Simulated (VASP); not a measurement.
# Al15N15O (a cell with a defect) in VASP: further runs, part 2 of 2

VASP 6.6.1.

## (3) Relaxation of the atoms, PBE

Input file INCAR:

```
PREC = Accurate
ENCUT = 520
EDIFF = 1E-7
ISMEAR = 0
SIGMA = 0.01
LREAL = Auto
LASPH = T
NELM = 120
ALGO = Normal
ISIF = 2
LWAVE = F
LCHARG = F
GGA = PE
IBRION = 2
NSW = 100
EDIFFG = -0.03
GGA_COMPAT = F
NELMIN = 4
ISYM = -1
```

Input file KPOINTS:

```
explicit points
1
Reciprocal
  0.25000000   0.25000000   0.25000000 1
```

Input file POSCAR:

```
Al15N15O
1.0
    6.2595139100      0.0000000600      0.0000000000
   -3.1297570100      5.4208980300      0.0000000000
    0.0000000000      0.0000000000     10.0348065900
Al O N
15 1 15
Direct
    0.3333333300      0.1666666700      0.2496176900
    0.3333333300      0.1666666700      0.7496176900
    0.1666666700      0.3333333300      0.9996176900
    0.3333333300      0.6666666700      0.2496176900
    0.1666666700      0.8333333300      0.4996176900
    0.3333333300      0.6666666700      0.7496176900
    0.1666666700      0.8333333300      0.9996176900
    0.8333333300      0.1666666700      0.2496176900
    0.6666666700      0.3333333300      0.4996176900
    0.8333333300      0.1666666700      0.7496176900
    0.6666666700      0.3333333300      0.9996176900
    0.8333333300      0.6666666700      0.2496176900
    0.6666666700      0.8333333300      0.4996176900
    0.8333333300      0.6666666700      0.7496176900
    0.6666666700      0.8333333300      0.9996176900
    0.3333333300      0.1666666700      0.4403823100
    0.1666666700      0.3333333300      0.1903823100
    0.3333333300      0.1666666700      0.9403823100
    0.1666666700      0.3333333300      0.6903823100
    0.3333333300      0.6666666700      0.4403823100
    0.1666666700      0.8333333300      0.1903823100
    0.3333333300      0.6666666700      0.9403823100
    0.1666666700      0.8333333300      0.6903823100
    0.8333333300      0.1666666700      0.4403823100
    0.6666666700      0.3333333300      0.1903823100
    0.8333333300      0.1666666700      0.9403823100
    0.6666666700      0.3333333300      0.6903823100
    0.8333333300      0.6666666700      0.4403823100
    0.6666666700      0.8333333300      0.1903823100
    0.8333333300      0.6666666700      0.9403823100
    0.6666666700      0.8333333300      0.6903823100
```

Potentials or basis: VASP PAW PBE potentials, release 64 (Al, O, N).

The run is started by

```sh
$ cat potpaw_PBE.64/Al/POTCAR potpaw_PBE.64/O/POTCAR potpaw_PBE.64/N/POTCAR > POTCAR
$ mpirun -np 1 vasp_std > vasp.out
```

OUTCAR:

```text
PREC = Accurate
   ENCUT = 520
   EDIFF = 1E-7
   ISMEAR = 0
   LREAL = Auto
   LASPH = T
   NELM = 120
   ISIF = 2
   GGA = PE
   IBRION = 2
   NSW = 100
   EDIFFG = -0.03
   NELMIN = 4
   ISYM = -1

 ion  position               nearest neighbor table
   1  0.333  0.167  0.250-  17 1.90  25 1.90  21 1.90  16 1.91   3 3.09   9 3.09  11 3.09   5 3.09
                             7 3.09  12 3.13  12 3.13   8 3.13   8 3.13   4 3.13   4 3.13
   2  0.333  0.167  0.750-  19 1.90  27 1.90  23 1.90  18 1.91   3 3.09   9 3.09  11 3.09   5 3.09
                             7 3.09  14 3.13  14 3.13  10 3.13  10 3.13   6 3.13   6 3.13
   3  0.167  0.333  1.000-  18 1.90  26 1.90  22 1.90  17 1.91   1 3.09   2 3.09   8 3.09  10 3.09
                             4 3.09   6 3.09  15 3.13  15 3.13  11 3.13  11 3.13   7 3.13   7 3.13
   4  0.333  0.667  0.250-  21 1.90  29 1.90  17 1.90  20 1.91   5 3.09   7 3.09  13 3.09  15 3.09
                             3 3.09   8 3.13   8 3.13  12 3.13  12 3.13   1 3.13   1 3.13
   5  0.167  0.833  0.500-  20 1.90  28 1.90  16 1.90  23 1.91   4 3.09   6 3.09  12 3.09  14 3.09
[... 542 lines left out ...]
 fundamental gap:      2.6084684123
 Fermi energy:         6.1438140466

 k-point     1 :       0.2500    0.2500    0.2500
  band No.  band energies     occupation
      1     -12.5534      2.00000
      2     -10.4078      2.00000
      3      -8.9476      2.00000
      4      -8.6566      2.00000
      5      -8.3478      2.00000
      6      -8.2469      2.00000
[... 67 lines left out ...]
     74      12.2412      0.00000
     75      12.5913      0.00000
 [bands above 75 left out]

------------------------ aborting loop because EDIFF is reached ----------------------------------------

  FORCE on cell =-STRESS in cart. coord.  units (eV):
  Direction    XX          YY          ZZ          XY          YZ          ZX
  --------------------------------------------------------------------------------------
  -------------------------------------------------------------------------------------
  Total        3.0256821    -10.1083194      8.0389577    -11.3640125     -0.9080423      1.6148065
  in kB       14.2368210    -47.5629392     37.8259172    -53.4713845     -4.2726350      7.5981911
  external PRESSURE =       1.4999330 kB  Pullay stress =       0.0000000 kB
[... 46 lines left out ...]
  FREE ENERGIE OF THE ION-ELECTRON SYSTEM (eV)
  ---------------------------------------------------
  free  energy   TOTEN  =      -229.7357712298 eV

  energy  without entropy=     -229.7357712298  energy(sigma->0) =     -229.73577123

 reached required accuracy - stopping structural energy minimisation
```

OSZICAR:

```text
N       E                     dE             d eps       ncg     rms          rms(c)
DAV:   1     0.582414404240E+03    0.58241E+03   -0.59747E+04   158   0.144E+03
DAV:   2    -0.200859834058E+03   -0.78327E+03   -0.76640E+03   197   0.290E+02
DAV:   3    -0.259635700351E+03   -0.58776E+02   -0.58290E+02   188   0.850E+01
[... 527 lines left out ...]
DAV:   3    -0.229735775945E+03    0.11521E-04   -0.29517E-05   196   0.241E-02    0.157E-02
DAV:   4    -0.229735771026E+03    0.49184E-05   -0.19511E-05   188   0.198E-02    0.483E-03
DAV:   5    -0.229735771355E+03   -0.32844E-06   -0.59862E-06   188   0.101E-02    0.388E-03
DAV:   6    -0.229735771288E+03    0.67335E-07   -0.13854E-06   196   0.494E-03    0.235E-03
DAV:   7    -0.229735771230E+03    0.57837E-07   -0.13346E-07   108   0.173E-03
  46 F= -.22973577E+03 E0= -.22973577E+03  d E =-.164733E-03
```

CONTCAR:

```text
Al15N15O
   1.00000000000000
     6.2595139099999999    0.0000000600000000    0.0000000000000000
    -3.1297570100000001    5.4208980300000000    0.0000000000000000
     0.0000000000000000    0.0000000000000000   10.0348065900000005
  Al              O               N
    15     1    15
Direct
     0.3288404847550834    0.1712971454631136    0.2516353598098602
     0.3285330716249588    0.1717062469932266    0.7511024833536092
     0.1640672837800471    0.3359424066337954    0.9995190015340115
     0.3461726264394814    0.6813753327341282    0.2448294372335204
     0.1817161020906137    0.8501563041275979    0.5025302585697360
     0.3300221379300599    0.6577682824473027    0.7499495491902033
[... 23 lines left out ...]
     0.8347595017909287    0.6651003648772196    0.9403648876676546
     0.6729674734934101    0.8269260562320710    0.6987048312367238

  0.00000000E+00  0.00000000E+00  0.00000000E+00
  0.00000000E+00  0.00000000E+00  0.00000000E+00
  0.00000000E+00  0.00000000E+00  0.00000000E+00
  0.00000000E+00  0.00000000E+00  0.00000000E+00
  0.00000000E+00  0.00000000E+00  0.00000000E+00
  0.00000000E+00  0.00000000E+00  0.00000000E+00
[... 23 lines left out ...]
  0.00000000E+00  0.00000000E+00  0.00000000E+00
  0.00000000E+00  0.00000000E+00  0.00000000E+00
```

It took 22 min on 1 thread of Intel Xeon 6975P-C (Granite Rapids), shared host; peak memory 0.47 GiB.

What came out:

| Item | Value |
| --- | --- |
| Free energy | -229.7358 eV |
| Energy gained by relaxing | 38.0 meV/atom |
| Ionic steps | 46 |
| Pressure after relaxing | 0.1 GPa |
| Largest force after relaxing | 0.015 eV/Å |
| Band gap on the k mesh | 2.61 eV |

Forces on the atoms (eV/Å):
```
Al   0.003 -0.002  0.004
Al  -0.008  0.002 -0.004
Al   0.006 -0.002  0.005
Al  -0.005  0.004  0.008
Al  -0.001  0.009  0.003
Al  -0.004 -0.001  0.001
Al   0.006  0.005  0.003
Al  -0.005  0.002  0.004
Al  -0.008 -0.002  0.001
Al  -0.002  0.001  0.002
Al   0.000 -0.008  0.004
Al  -0.003  0.004  0.000
Al  -0.003  0.003 -0.002
Al   0.004 -0.003 -0.004
Al   0.000 -0.001  0.010
O   -0.004  0.004  0.014
N   -0.009  0.004  0.008
N    0.002  0.001 -0.005
N    0.005 -0.006 -0.007
N    0.001  0.007 -0.008
N   -0.001  0.002 -0.010
N    0.004  0.001 -0.001
N    0.004 -0.003 -0.001
N   -0.006 -0.001 -0.006
N   -0.003 -0.001 -0.010
N   -0.001 -0.003  0.000
N    0.004 -0.003  0.001
N    0.005 -0.001 -0.003
N    0.001 -0.002 -0.011
N    0.013 -0.006  0.004
N    0.005 -0.004  0.000
```

The path:
```csv
step,energy change (eV),largest force (eV/Å),pressure (GPa)
1,0.0000,2.2701,-2.29
3,-0.5630,0.7782,-1.09
5,-0.7703,0.4724,-0.33
7,-0.8327,0.3919,-0.14
9,-0.8884,0.5192,0.04
11,-0.9212,0.2917,0.00
13,-0.9340,0.1580,0.03
15,-0.9454,0.1436,0.09
17,-0.9564,0.1634,0.10
19,-0.9729,0.7073,0.10
21,-0.9784,0.7399,0.09
23,-1.0103,0.8036,0.02
25,-1.0351,0.8116,-0.04
27,-1.0585,0.7251,-0.09
29,-1.1143,0.4234,-0.11
31,-1.1389,0.4205,-0.09
33,-1.1590,0.3392,0.03
35,-1.1688,0.1288,0.07
37,-1.1743,0.0893,0.11
39,-1.1759,0.0931,0.12
41,-1.1772,0.0600,0.15
43,-1.1782,0.0492,0.15
45,-1.1785,0.0341,0.16
46,-1.1786,0.0150,0.15
```

Final structure:
```
Al O N
1.0
     6.25951    0.00000    0.00000
    -3.12976    5.42090    0.00000
     0.00000    0.00000   10.03481
Al O N
15 1 15
Cartesian
  1.5223 0.9286 2.5251
  1.5191 0.9308 7.5372
  -0.0244 1.8211 10.0300
  0.0343 3.6937 2.4568
  -1.5233 4.6086 5.0428
  0.0071 3.5657 7.5256
  -1.5655 4.5333 0.0090
  4.6418 0.8349 2.4548
  3.0729 1.7243 5.0411
  4.7411 0.9221 7.5262
  3.1153 1.8002 0.0085
  3.1539 3.6011 2.4796
  1.7755 4.3959 5.1848
  3.1877 3.5809 7.5574
  1.5785 4.5095 9.9830
  1.5325 0.9221 4.3708
  -0.0430 1.8312 1.9925
  1.5418 0.9164 9.4660
  0.0059 1.8047 6.9983
  0.1840 4.3242 4.2654
  -1.5640 4.5422 1.9152
  -0.0219 3.6370 9.4591
  -1.5300 4.5285 6.9139
  4.1686 0.3850 4.2593
  3.1081 1.7964 1.9146
  4.6630 0.9106 9.4594
  3.1390 1.7701 6.9128
  3.2603 3.5382 4.4117
  1.6277 4.4820 1.8310
  3.1436 3.6054 9.4364
  1.6244 4.4827 7.0114
```

## (4) Single point, r2SCAN, collinear spin

Input file POSCAR:

```
Al15N15O
1.0
    6.2595139128      0.0000000578      0.0000000000
   -3.1297570064      5.4208980350      0.0000000000
    0.0000000000      0.0000000000     10.0348065929
Al O N
15 1 15
Direct
    0.3329489044      0.1674328947      0.2522640483
    0.3287629858      0.1712145452      0.7486265158
    0.1646386221      0.3352905058      0.9978082653
    0.3360141811      0.6666932493      0.2544204824
    0.1691601722      0.8324239610      0.4994491612
    0.3300127074      0.6653614644      0.7467072544
    0.1664139120      0.8351848322      1.0012378065
    0.8330986460      0.1641516219      0.2543819947
    0.6673700406      0.3304449817      0.4994394814
    0.8347143191      0.1700032324      0.7467638751
    0.6647801999      0.3337025371      1.0012861452
    0.8333313203      0.6669881095      0.2503624953
    0.6679116415      0.8318309061      0.5033739751
    0.8324524514      0.6676022840      0.7496320982
    0.6652682571      0.8347849115      0.9990941696
    0.3435809465      0.1566612426      0.4340190909
    0.1680885356      0.3320920350      0.1908152007
    0.3314353459      0.1682107384      0.9413034946
    0.1651022040      0.3350721551      0.7041628206
    0.3536830411      0.7002324325      0.4373866097
    0.1680071529      0.8333513313      0.1908838099
    0.3313139494      0.6719635383      0.9406679992
    0.1672761432      0.8371670773      0.6887553361
    0.7987248822      0.1454107298      0.4371142566
    0.6673001041      0.3328005908      0.1908190491
    0.8279327046      0.1687319961      0.9407675449
    0.6631253365      0.3328582824      0.6887963275
    0.8338895937      0.6660061551      0.4399942314
    0.6692348870      0.8308488427      0.1873099690
    0.8318244939      0.6682199118      0.9398842040
    0.6673576731      0.8325804392      0.6936233211
```

Input file INCAR.step1:

```
PREC = Accurate
ENCUT = 580
ISMEAR = -1
SIGMA = 0.01
LREAL = Auto
LASPH = True
NELM = 200
ISPIN = 2
MAGMOM = 0 0 0 0 0 0 0 0 0 0 0 0 0 0 0 0 0.01 0.01 0.18 0.29 0 0.01 0 0.28 0 0.01 0 0.01 0 0 0
NUPDOWN = 1.0
NELECT = 127.0
NBANDS = 88
GGA = PE
ALGO = Normal
EDIFF = 1E-5
LWAVE = True
LCHARG = False
GGA_COMPAT = False
ISYM = -1
```

Input file INCAR.step2:

```
PREC = Accurate
ENCUT = 580
EDIFF = 1E-6
ISMEAR = -1
SIGMA = 0.01
LREAL = Auto
LASPH = True
NELM = 200
ALGO = Normal
ISIF = 2
LWAVE = False
LCHARG = False
ISPIN = 2
MAGMOM = 0 0 0 0 0 0 0 0 0 0 0 0 0 0 0 0 0.01 0.01 0.18 0.29 0 0.01 0 0.28 0 0.01 0 0.01 0 0 0
LORBIT = 11
NUPDOWN = 1.0
METAGGA = R2SCAN
LMIXTAU = True
NELECT = 127.0
NBANDS = 88
ISTART = 1
GGA_COMPAT = False
ISYM = -1
```

KPOINTS is that of step 3.

The run is started by

```sh
$ cat potpaw_PBE.64/Al/POTCAR potpaw_PBE.64/O/POTCAR potpaw_PBE.64/N/POTCAR > POTCAR
$ cp INCAR.step1 INCAR
$ mpirun -np 1 vasp_std > vasp.out
$ cp INCAR.step2 INCAR
$ mpirun -np 1 vasp_std > vasp.out
```

Run time: 4.7 min. Hardware: 1 thread of Intel Xeon 6975P-C (Granite Rapids), shared host; peak memory 0.74 GiB.

It converged, with:

```
Free energy                                           : -289.4742 eV
Largest force                                         : 0.303 eV/Å
Net moment                                            : 1.00 μB per cell
Site moments                                          : Al -0.00, +0.00, -0.01 (each value once); O +0.00; N +0.01, +0.16, +0.26, +0.00, -0.00, +0.25 (each value once) μB
Valence electrons inside the program's atomic spheres : Al 0.80, 0.82, 0.81, 0.84 (each value once); O 5.15; N 3.86, 3.88, 3.83, 3.89 (each value once)
```

Forces on the atoms (eV/Å):
```
Al  -0.012  0.015  0.044
Al  -0.084  0.057 -0.024
Al   0.006  0.000 -0.044
Al  -0.003  0.023 -0.037
Al  -0.030  0.086  0.058
Al   0.009 -0.091  0.015
Al   0.028  0.001 -0.018
Al  -0.004 -0.009 -0.035
Al  -0.071  0.002  0.055
Al   0.084  0.045  0.012
Al   0.009 -0.025 -0.021
Al  -0.005  0.012 -0.003
Al   0.003  0.006  0.056
Al  -0.019  0.016 -0.010
Al  -0.014  0.010 -0.009
O    0.230 -0.148 -0.129
N   -0.004 -0.005  0.036
N    0.013 -0.002  0.027
N   -0.002 -0.003  0.175
N    0.031  0.207 -0.082
N   -0.005 -0.004  0.023
N    0.000  0.010  0.039
N    0.008 -0.020 -0.030
N   -0.175 -0.133 -0.079
N   -0.010 -0.003  0.023
N   -0.007 -0.010  0.037
N    0.010 -0.010 -0.029
N    0.007 -0.015 -0.038
N    0.007 -0.009  0.026
N   -0.002  0.001  0.008
N    0.002 -0.005 -0.046
```

Caveat: the cell carries a net charge on a neutralising background, which shifts energy and pressure; the cell is charged against a uniform background, so pressure and absolute levels hang on convention; the PAW data sets were made with another functional, which shifts forces and pressure a little; the total moment is fixed, so each spin has its own Fermi level and the state may be an excited one.
